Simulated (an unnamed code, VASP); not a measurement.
# Two plane-wave programs on As

The input INCAR:

```
ALGO = Normal
EDIFF = 1E-6
ENCUT = 500
GGA = CA
GGA_COMPAT = False
ISIF = 2
ISMEAR = 1
LASPH = True
LCHARG = False
LREAL = False
LWAVE = False
NBANDS = 12
NELM = 120
PREC = Accurate
SIGMA = 0.6
```

The input KPOINTS:

```
k-points
0
Gamma
  10 10 10
```

The input POSCAR:

```
As
1.0
    1.8799878575      1.0854114956      3.3276505507
   -1.8799878575      1.0854114956      3.3276505507
    0.0000000000     -2.1708229912      3.3276505507
As
2
Direct
    0.7695128170      0.7695128170      0.7695128170
    0.2304871830      0.2304871830      0.2304871830
```

Input for the unnamed code:

```yaml
crystal:
  lattice:
    - [1.8799878575, 1.0854114956, 3.3276505507]
    - [-1.8799878575, 1.0854114956, 3.3276505507]
    - [0.0, -2.1708229912, 3.3276505507]
  atoms:
    - { symbol: As, position: [0.769512817, 0.769512817, 0.769512817] }
    - { symbol: As, position: [0.230487183, 0.230487183, 0.230487183] }
hamiltonian:
  xc: lda
  pseudopotentials:
    kind: paw
    paw:
      As: "pseudopotentials/As.paw"
basis:
  ecutwfc: 420
  fft_grid_basis: typed
kpoints:
  mp_grid: { grid: [10, 10, 10], shift: [0, 0, 0] }
magnetization:
  spin_polarized: false
scf:
  occupations: { method: methfessel_paxton, width: 0.6 }
  lower_state_search: "off"
output:
  stress: true
```

Alike in both runs: task single point; functional LDA; k mesh 10 × 10 × 10; occupations methfessel-paxton of order 1, width 0.6 eV; no spin polarisation.

|  | VASP | unnamed code |
| --- | --- | --- |
| version | VASP 6.6.1 | unnamed code |
| potentials or method | VASP PAW LDA potentials, release 64 (As), cutoff 500 eV | plane waves (420 eV) with PAW, scalar-relativistic |
| valence electrons in the cell | 10 | 30 |

VASP gave:

```
pressure (GPa)                                                : 0.4
traceless stress, the component that is largest in VASP (GPa) : -0.07
```

Task: Estimate the unnamed code's values.

Result: Pressure (GPa): -0.1; traceless stress, the component that is largest in VASP (GPa): 0.04.

LDA's correlation is that of Perdew and Zunger in VASP and of Perdew and Wang (1992) in the unnamed code. VASP's potentials hold 10 valence electrons a cell and the unnamed code's 30, so a difference there can come from the potentials and not from the codes.

Cost of the runs:

|  | unnamed code | VASP |
| --- | --- | --- |
| wall time | 2.1 s | not given |
| run on | 2 threads | 1 core |
| processor | Arm Neoverse V1 | AMD EPYC 9R45 (Zen 5) |
| launch command | `dft run input.yaml --threads 2 --pin off --max-ram 5120MiB --backend cpu --events-out ev --progress --plain --runs-dir out` | `mpirun -np 1 vasp_std > vasp.out` |

Each time is that of a single run on a host shared with other jobs, which can slow it. A run may also have computed things that aren't shown. The unnamed code was a development build.
